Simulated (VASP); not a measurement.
Here is a VASP 6.6.1 calculation.

Contents of INCAR:

```
SYSTEM = AcP
  PREC = Accurate
  ENCUT = 500
  EDIFF = 1E-6
  ISMEAR = 0
  SIGMA = 0.05
  LREAL = .False.
  LASPH = .True.
  NELM = 200
  ALGO = Normal
  ISIF = 2
  LWAVE = .False.
  LCHARG = .False.
  GGA = PE
  NBANDS = 15
  GGA_COMPAT = .False.
  LMAXMIX = 6
```

KPOINTS

```
Automatic mesh
0
Gamma
  10 10 10
  0 0 0
```

File POSCAR:

```
AcP
1.0
    3.7651188809      0.0000000000      0.0000000000
    0.0000000000      3.7651188809      0.0000000000
    0.0000000000      0.0000000000      3.7651188809
Ac P
1 1
Direct
    0.0000000000      0.0000000000      0.0000000000
    0.5000000000      0.5000000000      0.5000000000
```

Potentials or basis: VASP PAW PBE potentials, release 64 (Ac, P).

Command:

```bash
$ cat potpaw_PBE.64/Ac/POTCAR potpaw_PBE.64/P/POTCAR > POTCAR
$ mpirun -np 1 vasp_std > vasp.out
```

(1) Estimate the band gap on the k mesh.

(2) Estimate the pressure.

Answers

(1) zero (bands 8 and 9 overlap by 0.37 eV).

(2) 0.2 GPa.

Caveat: spin-orbit coupling is left out, which moves the levels of the heavy elements.

Cost: the PBE single point behind this (2 atoms in its input) needed 70 s of wall time on one MPI rank of Intel Xeon 8259CL. The host was shared with other jobs, which can slow a run.
